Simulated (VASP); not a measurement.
# GaSb3 in VASP: a series of runs

Aim: see how the results for GaSb3 move with the level of theory and the settings. Levels: PBEsol, r2SCAN. Tasks: single point.

Everything below comes from runs of VASP 6.6.1. Logs are shortened: lines on timing, memory, paths and dates and some standing lists are left out, and cuts for length are marked.

### 1 The cell of the first run

The structure is tetragonal, space group I4/mmm (No. 139). Conventional cell: a = 5.224 Å, b = 5.224 Å, c = 7.610 Å, α = 90.00°, β = 90.00°, γ = 90.00°. Within 4.3 Å of Sb (site symmetry 4/mmm) lie 8 Sb at 3.23 Å and 6 Ga at 3.69 to 3.81 Å. Within 4.3 Å of Sb (site symmetry -4m2) lie 10 Sb at 3.23 to 3.81 Å and 4 Ga at 3.23 Å. Within 4.3 Å of Ga (site symmetry 4/mmm) lie 14 Sb at 3.23 to 3.81 Å.

### 2 Single point, PBEsol

File INCAR:

```
PREC = Accurate ; ENCUT = 500
EDIFF = 1E-6 ; ISMEAR = -1
SIGMA = 0.05 ; LREAL = False
LASPH = True ; NELM = 120
ALGO = Normal ; ISIF = 2
LWAVE = False ; LCHARG = False
GGA = PS ; NBANDS = 22
GGA_COMPAT = False
```

File KPOINTS:

```
regular mesh
0
Gamma
  6 6 6
```

File POSCAR:

```
GaSb3
1.0
    0.0000000000      3.6938394731      3.8052069000
    3.6938394731      0.0000000000      3.8052069000
    3.6938394731      3.6938394731      0.0000000000
Sb Ga
3 1
Direct
    0.5000000000      0.5000000000      0.5000000000
    0.7500000000      0.7500000000      0.7500000000
    0.2500000000      0.2500000000      0.2500000000
    0.0000000000      0.0000000000      0.0000000000
```

Potentials or basis: VASP PAW PBE potentials, release 64 (Sb, Ga_d).

On the command line:

```console
> cat potpaw_PBE.64/Sb/POTCAR potpaw_PBE.64/Ga_d/POTCAR > POTCAR
> mpirun -np 1 vasp_std > vasp.out
```

OUTCAR:

```text
PREC = Accurate
   ENCUT = 500
   EDIFF = 1E-6
   ISMEAR = -1
   LREAL = False
   LASPH = True
   NELM = 120
   ISIF = 2
   GGA = PS

 ion  position               nearest neighbor table
   1  0.500  0.500  0.500-   3 3.23   3 3.23   3 3.23   2 3.23   3 3.23   2 3.23   2 3.23   2 3.23

   2  0.750  0.750  0.750-   1 3.23   1 3.23   1 3.23   1 3.23   4 3.23   4 3.23   4 3.23   4 3.23
                             3 3.69   3 3.69   3 3.69   3 3.69
   3  0.250  0.250  0.250-   4 3.23   4 3.23   4 3.23   1 3.23   4 3.23   1 3.23   1 3.23   1 3.23
                             2 3.69   2 3.69   2 3.69   2 3.69
   4  0.000  0.000  0.000-   2 3.23   2 3.23   2 3.23   2 3.23   3 3.23   3 3.23   3 3.23   3 3.23

  LATTYP: Found a body centered tetragonal cell.
 ALAT       =     5.2238778801
 C/A-ratio  =     1.4568513994

  Lattice vectors:

 A1 = (  -3.6938394731,   0.0000000000,   3.8052069000)
 A2 = (   3.6938394731,   0.0000000000,   3.8052069000)
 A3 = (   0.0000000000,   3.6938394731,  -3.8052069000)

Analysis of symmetry for initial positions (statically):
=====================================================================
 Subroutine PRICEL returns:
 Original cell was already a primitive cell.

 Routine SETGRP: Setting up the symmetry group for a
 body centered tetragonal supercell.

 Subroutine GETGRP returns: Found 16 space group operations
 (whereof 16 operations were pure point group operations)
 out of a pool of 16 trial point group operations.

The static configuration has the point symmetry D_4h.

Analysis of symmetry for dynamics (positions and initial velocities):
=====================================================================
 Subroutine PRICEL returns:
 Original cell was already a primitive cell.

 Routine SETGRP: Setting up the symmetry group for a
 body centered tetragonal supercell.

 Subroutine GETGRP returns: Found 16 space group operations
 (whereof 16 operations were pure point group operations)
 out of a pool of 16 trial point group operations.

The dynamic configuration has the point symmetry D_4h.

 Subroutine INISYM returns: Found 16 space group operations
 (whereof 16 operations are pure point group operations),
 and found     1 'primitive' translations

----------------------------------------------------------------------------------------

                                     Primitive cell

  volume of cell :     103.8399

  direct lattice vectors                    reciprocal lattice vectors
     0.000000000  3.693839473  3.805206900    -0.135360511  0.135360511  0.131398900
     3.693839473  0.000000000  3.805206900     0.135360511 -0.135360511  0.131398900
     3.693839473  3.693839473  0.000000000     0.135360511  0.135360511 -0.131398900

  length of vectors
     5.303211254  5.303211254  5.223877880     0.232186578  0.232186578  0.232186578

  position of ions in fractional coordinates (direct lattice)
     0.500000000  0.500000000  0.500000000
     0.750000000  0.750000000  0.750000000
     0.250000000  0.250000000  0.250000000
     0.000000000  0.000000000  0.000000000

  ion indices of the primitive-cell ions
   primitive index   ion index
                 1           1
                 2           2
                 3           3
                 4           4

----------------------------------------------------------------------------------------

 KPOINTS: regular mesh

Automatic generation of k-mesh.
 Grid dimensions read from file:
 generate k-points for:    6    6    6

 Generating k-lattice:

  Cartesian coordinates                     Fractional coordinates (reciprocal lattice)
    -0.022560085  0.022560085  0.021899817     0.166666667  0.000000000  0.000000000
     0.022560085 -0.022560085  0.021899817     0.000000000  0.166666667  0.000000000
     0.022560085  0.022560085 -0.021899817     0.000000000  0.000000000  0.166666667

  Length of vectors
     0.038697763  0.038697763  0.038697763

  Shift w.r.t. Gamma in fractional coordinates (k-lattice)
     0.000000000  0.000000000  0.000000000

 Subroutine IBZKPT returns following result:
 ===========================================

 Found     30 irreducible k-points:

 Following reciprocal coordinates:
            Coordinates               Weight
  0.000000  0.000000  0.000000      1.000000
  0.166667  0.000000  0.000000      8.000000
  0.333333  0.000000  0.000000      8.000000
  0.500000  0.000000  0.000000      4.000000
  0.166667  0.166667  0.000000      2.000000
  0.333333  0.166667  0.000000      8.000000
[... 16 lines left out ...]
  0.333333  0.000000  0.333333      4.000000
  0.500000  0.000000  0.333333     16.000000
 [... further k-points ...]
   k-points           NKPTS =     30   k-points in BZ     NKDIM =     30   number of bands    NBANDS=     22
   number of dos      NEDOS =    301   number of ions     NIONS =      4
   total plane-waves  NPLWV =  64000
   dimension x,y,z NGX =    40 NGY =   40 NGZ =   40
   dimension x,y,z NGXF=    80 NGYF=   80 NGZF=   80
   ions per type =               3   1
   NGX,Y,Z   is equivalent  to a cutoff of  12.54, 12.54, 12.73 a.u.
   NGXF,Y,Z  is equivalent  to a cutoff of  25.08, 25.08, 25.46 a.u.
 SYSTEM =  unknown system
   PREC   = accura    normal or accurate (medium, high low for compatibility)
   ISTART =      0    job   : 0-new  1-cont  2-samecut
   ICHARG =      2    charge: 1-file 2-atom 10-const
   ISPIN  =      1    spin polarized calculation?
   LNONCOLLINEAR =      F non collinear calculations
   LSORBIT =      F    spin-orbit coupling
   LASPH  =      T    aspherical Exc in radial PAW
   ENCUT  =  500.0 eV  36.75 Ry    6.06 a.u.   9.67  9.67  9.52*2*pi/ulx,y,z
   NELM   =    120;   NELMIN=  2; NELMDL= -5     # of ELM steps
   EDIFF  = 0.1E-05   stopping-criterion for ELM
   LREAL  =      F    real-space projection
   EDIFFG = 0.1E-04   stopping-criterion for IOM
   NSW    =      0    number of steps for IOM
   IBRION =     -1    ionic relax: 0-MD 1-quasi-New 2-CG
   NFREE  =      0    steps in history (QN), initial steepest desc. (CG)
   ISIF   =      2    stress and relaxation
   ISYM   =      2    0-nonsym 1-usesym 2-fastsym
   POTIM  = 0.5000    time-step for ionic-motion
   TEBEG  =    0.0;   TEEND  =   0.0 temperature during run
   PSTRESS=    0.0 pullay stress
   NELECT =      28.0000    total number of electrons
   NUPDOWN=      -1.0000    fix difference up-down
   EMIN   =  10.00;   EMAX   =-10.00  energy-range for DOS
   EFERMI =   0.00;   METHOD = LEGACY
   ISMEAR =    -1;   SIGMA  =   0.05  broadening in eV -4-tet -1-fermi 0-gaus
   EFERMI_NEDOS =   21; number of points for ismear=-14 and -15
   IALGO  =     38    algorithm
   IMIX   =      4    mixing-type and parameters
     AMIX     =   0.40;   BMIX     =  1.00
     AMIX_MAG =   1.60;   BMIX_MAG =  1.00
  volume/ion in A,a.u.               =      25.96       175.19
  Fermi-wavevector in a.u.,A,eV,Ry     =   1.057644  1.998657 15.219617  1.118610
  Thomas-Fermi vector in A             =   2.192924
   LORBIT       =      0    0 simple, 1 ext, 2 COOP (PROOUT), +10 PAW based schemes
   GGA     = PS    functional components
   LHFCALC =     F    Hartree Fock is set to
   AEXX    =    0.0000 exact exchange contribution
   IVDW    =     0    specifies the selected vdW correction
   LEPSILON=     F    determine dielectric tensor
   LRPA    =     F    only Hartree local field effects (RPA)
 non-spin polarized calculation
  energy-cutoff  :      500.00
  volume of cell :      103.84
 maximum number of plane-waves:      2674
 NGX is ok and might be reduce to    40

 number of electron      28.0000012 magnetization

 Free energy of the ion-electron system (eV)
  ---------------------------------------------------
  ext. energy  EPLUGINS =         0.00000000
  ---------------------------------------------------
  free energy    TOTEN  =       -16.22661691 eV

  energy without entropy =      -16.19065233  energy(sigma->0) =      -16.20863462

 E-fermi :   7.4418     XC(G=0): -10.2976

 val. band max:        7.4314592910   @ k =  -0.1667   0.3333   0.1667
 cond. band min:       7.4435931347   @ k =  -0.1667   0.1667   0.0000
 fundamental gap:      0.0121338437
 Fermi energy:         7.4418359164

 k-point     1 :       0.0000    0.0000    0.0000
  band No.  band energies     occupation
      1      -7.4897      2.00000
      2      -7.4867      2.00000
      3      -7.4867      2.00000
      4      -7.4778      2.00000
      5      -7.4728      2.00000
      6      -5.1313      2.00000
[... 14 lines left out ...]
     21      13.9490      0.00000
     22      14.0699      0.00000

 k-point     2 :       0.1667    0.0000    0.0000
  band No.  band energies     occupation
      1      -7.4899      2.00000
      2      -7.4871      2.00000
      3      -7.4862      2.00000
      4      -7.4780      2.00000
      5      -7.4729      2.00000
      6      -4.9184      2.00000
[... 14 lines left out ...]
     21      12.3993      0.00000
     22      13.4969      0.00000

 k-point     3 :       0.3333    0.0000    0.0000
  band No.  band energies     occupation
      1      -7.4918      2.00000
      2      -7.4868      2.00000
      3      -7.4852      2.00000
      4      -7.4783      2.00000
      5      -7.4731      2.00000
      6      -4.2991      2.00000
[... 14 lines left out ...]
     21      12.0195      0.00000
     22      13.4795      0.00000

 k-point     4 :       0.5000    0.0000    0.0000
  band No.  band energies     occupation
      1      -7.4932      2.00000
      2      -7.4865      2.00000
      3      -7.4849      2.00000
      4      -7.4783      2.00000
      5      -7.4731      2.00000
      6      -3.6039      2.00000
[... 14 lines left out ...]
     21      12.5846      0.00000
     22      15.7828      0.00000

 k-point     5 :       0.1667    0.1667    0.0000
  band No.  band energies     occupation
      1      -7.4916      2.00000
      2      -7.4857      2.00000
      3      -7.4857      2.00000
      4      -7.4776      2.00000
      5      -7.4736      2.00000
      6      -4.8583      2.00000
[... 417 lines left out ...]
 k-point    22 :      -0.3333    0.5000    0.1667
  band No.  band energies     occupation
      1      -7.4945      2.00000
      2      -7.4859      2.00000
      3      -7.4825      2.00000
      4      -7.4781      2.00000
      5      -7.4757      2.00000
      6      -2.6459      2.00000
[... 14 lines left out ...]
     21      11.3586      0.00000
     22      14.4951      0.00000

 k-point    23 :       0.3333    0.0000    0.3333
  band No.  band energies     occupation
      1      -7.4932      2.00000
      2      -7.4862      2.00000
      3      -7.4837      2.00000
      4      -7.4807      2.00000
      5      -7.4725      2.00000
      6      -3.9889      2.00000
[... 14 lines left out ...]
     21      11.3870      0.00000
     22      11.7975      0.00000

 k-point    24 :       0.5000    0.0000    0.3333
  band No.  band energies     occupation
      1      -7.4935      2.00000
      2      -7.4862      2.00000
      3      -7.4836      2.00000
      4      -7.4812      2.00000
      5      -7.4726      2.00000
      6      -3.2639      2.00000
[... 14 lines left out ...]
     21      11.9899      0.00000
     22      13.1911      0.00000

 [... further k-points ...]
[... 5 lines left out ...]
  --------------------------------------------------------------------------------------
  -------------------------------------------------------------------------------------
  Total       -2.3238348     -2.3238348     -2.0200742      0.0000000     -0.0000000      0.0000000
  in kB      -35.8551492    -35.8551492    -31.1683346      0.0000000     -0.0000000      0.0000000
  external PRESSURE =     -34.2928776 kB  Pullay stress =       0.0000000 kB

 VOLUME and BASIS-vectors are now :
 -----------------------------------------------------------------------------
  energy-cutoff  :      500.00
  volume of cell :      103.84
      direct lattice vectors                 reciprocal lattice vectors
     0.000000000  3.693839473  3.805206900    -0.135360511  0.135360511  0.131398900
     3.693839473  0.000000000  3.805206900     0.135360511 -0.135360511  0.131398900
     3.693839473  3.693839473  0.000000000     0.135360511  0.135360511 -0.131398900

 POSITION                                       TOTAL-FORCE (eV/Angst)
 -----------------------------------------------------------------------------------
      3.69384      3.69384      3.80521         0.000000     -0.000000     -0.000000
      5.54076      5.54076      5.70781         0.000000      0.000000      0.000000
      1.84692      1.84692      1.90260        -0.000000      0.000000     -0.000000
      0.00000      0.00000      0.00000        -0.000000     -0.000000      0.000000
 -----------------------------------------------------------------------------------
    total drift:                               -0.000000      0.000000      0.000000

  FREE ENERGIE OF THE ION-ELECTRON SYSTEM (eV)
  ---------------------------------------------------
  free  energy   TOTEN  =       -16.2266169083 eV

  energy  without entropy=      -16.1906523318  energy(sigma->0) =      -16.20863462
```

Run time: 50 s. Hardware: 1 thread of Intel Xeon 8259CL, shared host; peak memory 0.27 GiB.

Results:

- Free energy: -16.2266 eV
- Pressure: -3.4 GPa
- Band gap on the k mesh: zero (bands 14 and 15 overlap by 3.83 eV)

Levels at points of the mesh, in eV from the Fermi level:
```csv
k point,band 12,band 13,band 14,band 15,band 16,band 17
"(0.00, 0.00, 0.00)",-2.61,-2.54,-2.49,-2.49,-0.99,-0.71
"(0.50, 0.00, 0.00)",-2.77,-2.67,-0.51,-0.16,1.81,2.08
"(0.50, 0.50, 0.00)",0.59,1.02,1.02,1.02,1.73,1.81
"(0.50, 0.00, 0.50)",0.39,0.68,0.68,1.16,1.50,1.98
```

Caveat: the cell stands under tension; the PAW data sets were made with another functional, which shifts forces and pressure a little; spin-orbit coupling is left out, which moves the levels of the heavy elements.

### 3 Single point, r2SCAN (24.40 Å³/atom)

This run uses another cell than the first one, of 24.40 Å³/atom.

File POSCAR:

```
GaSb3
1.0
    0.0000000000      3.6544390392      3.6544390392
    3.6544390392      0.0000000000      3.6544390392
    3.6544390392      3.6544390392      0.0000000000
Sb Ga
3 1
Direct
    0.5000000000      0.5000000000      0.5000000000
    0.7500000000      0.7500000000      0.7500000000
    0.2500000000      0.2500000000      0.2500000000
    0.0000000000      0.0000000000      0.0000000000
```

File INCAR.step1:

```
SYSTEM = GaSb3
PREC     = Accurate       ! precision mode
ENCUT    = 550            ! plane-wave cutoff, eV
ISMEAR   = -1             ! smearing method
SIGMA    = 0.05           ! smearing width, eV
LREAL    = .FALSE.        ! projectors in reciprocal space
LASPH    = .TRUE.         ! aspherical terms in the spheres
NELM     = 120            ! most SCF steps
NBANDS   = 22             ! bands
GGA      = PE             ! functional
ALGO     = Normal         ! electronic algorithm
EDIFF    = 1E-5           ! SCF threshold, eV
LWAVE    = .TRUE.         ! write WAVECAR
LCHARG   = .FALSE.        ! write CHGCAR
GGA_COMPAT= .FALSE.
```

File INCAR.step2:

```
SYSTEM = GaSb3
PREC     = Accurate       ! precision mode
ENCUT    = 550            ! plane-wave cutoff, eV
EDIFF    = 1E-6           ! SCF threshold, eV
ISMEAR   = -1             ! smearing method
SIGMA    = 0.05           ! smearing width, eV
LREAL    = .FALSE.        ! projectors in reciprocal space
LASPH    = .TRUE.         ! aspherical terms in the spheres
NELM     = 120            ! most SCF steps
ALGO     = Normal         ! electronic algorithm
ISIF     = 2              ! what is computed and relaxed
LWAVE    = .FALSE.        ! write WAVECAR
LCHARG   = .FALSE.        ! write CHGCAR
METAGGA  = R2SCAN         ! meta-GGA
LMIXTAU  = .TRUE.       
NBANDS   = 22             ! bands
ISTART   = 1            
GGA_COMPAT= .FALSE.
```

File KPOINTS:

```
Automatic mesh
0
G
  6 6 6
  0 0 0
```

Potentials or basis: VASP PAW PBE potentials, release 64 (Sb, Ga_d).

On the command line:

```console
> cat potpaw_PBE.64/Sb/POTCAR potpaw_PBE.64/Ga_d/POTCAR > POTCAR
> cp INCAR.step1 INCAR
> mpirun -np 1 vasp_std > vasp.out
> cp INCAR.step2 INCAR
> mpirun -np 1 vasp_std > vasp.out
```

Wall time 2.6 min (1 thread of Intel Xeon 8481C, shared host); peak memory 0.27 GiB.

It converged, with:

```yaml
Free_energy: -87.1283 eV
Pressure: 1.8 GPa
Band_gap_on_the_k_mesh: zero (bands 14 and 15 overlap by 4.09 eV)
```

Levels at points of the mesh, in eV from the Fermi level:
```tsv
k point	band 12	band 13	band 14	band 15	band 16	band 17
(0.00, 0.00, 0.00)	-3.00	-2.87	-2.87	-2.87	-1.04	-1.04
(0.50, 0.00, 0.00)	-3.12	-3.12	-0.40	0.01	2.15	2.15
(0.50, 0.50, 0.00)	0.90	0.99	0.99	1.26	1.87	1.87
```

Caveat: the PAW data sets were made with another functional, which shifts forces and pressure a little; spin-orbit coupling is left out, which moves the levels of the heavy elements.

### 4 Single point, r2SCAN (24.92 Å³/atom)

This run uses another cell than the first one, of 24.92 Å³/atom.

File POSCAR:

```
GaSb3
1.0
    0.0000000000      3.6801753734      3.6801753734
    3.6801753734      0.0000000000      3.6801753734
    3.6801753734      3.6801753734      0.0000000000
Sb Ga
3 1
Direct
    0.5000000000      0.5000000000      0.5000000000
    0.7500000000      0.7500000000      0.7500000000
    0.2500000000      0.2500000000      0.2500000000
    0.0000000000      0.0000000000      0.0000000000
```

File INCAR.step1:

```
PREC = Accurate ; ENCUT = 550
ISMEAR = -1 ; SIGMA = 0.05
LREAL = F ; LASPH = T
NELM = 120 ; NBANDS = 22
GGA = PE ; ALGO = Normal
EDIFF = 1E-5 ; LWAVE = T
LCHARG = F ; GGA_COMPAT = F
```

File INCAR.step2:

```
PREC = Accurate ; ENCUT = 550
EDIFF = 1E-6 ; ISMEAR = -1
SIGMA = 0.05 ; LREAL = F
LASPH = T ; NELM = 120
ALGO = Normal ; ISIF = 2
LWAVE = F ; LCHARG = T
METAGGA = R2SCAN ; LMIXTAU = T
LELF = T ; LVHAR = T
NBANDS = 22 ; ISTART = 1
GGA_COMPAT = F
```

File KPOINTS:

```
regular mesh
0
Gamma
  6 6 6
```

On the command line:

```console
> cat potpaw_PBE.64/Sb/POTCAR potpaw_PBE.64/Ga_d/POTCAR > POTCAR
> cp INCAR.step1 INCAR
> mpirun -np 1 vasp_std > vasp.out
> cp INCAR.step2 INCAR
> mpirun -np 1 vasp_std > vasp.out
```

Run time: 2.3 min. Hardware: 1 thread of Intel Xeon 8481C, shared host; peak memory 0.27 GiB.

Results (log left out):

- Free energy: -87.1439 eV
- Pressure: 0.6 GPa
- Band gap on the k mesh: zero (bands 14 and 15 overlap by 3.99 eV)

Levels at points of the mesh, in eV from the Fermi level:
| k point | band 11 | band 12 | band 13 | band 14 | band 15 | band 16 | band 17 | band 18 |
| --- | --- | --- | --- | --- | --- | --- | --- | --- |
| (0.00, 0.00, 0.00) | -2.97 | -2.97 | -2.81 | -2.81 | -2.81 | -0.99 | -0.99 | -0.99 |
| (0.50, 0.00, 0.00) | -4.06 | -3.04 | -3.04 | -0.45 | -0.04 | 2.12 | 2.12 | 3.04 |
| (0.50, 0.50, 0.00) | -5.83 | 0.81 | 0.96 | 0.96 | 1.16 | 1.83 | 1.83 | 2.07 |

Caveat: the PAW data sets were made with another functional, which shifts forces and pressure a little; spin-orbit coupling is left out, which moves the levels of the heavy elements.

[end of part 1 of 2]

The gap in the log of VASP goes by the Fermi energy; the results here count the filled bands.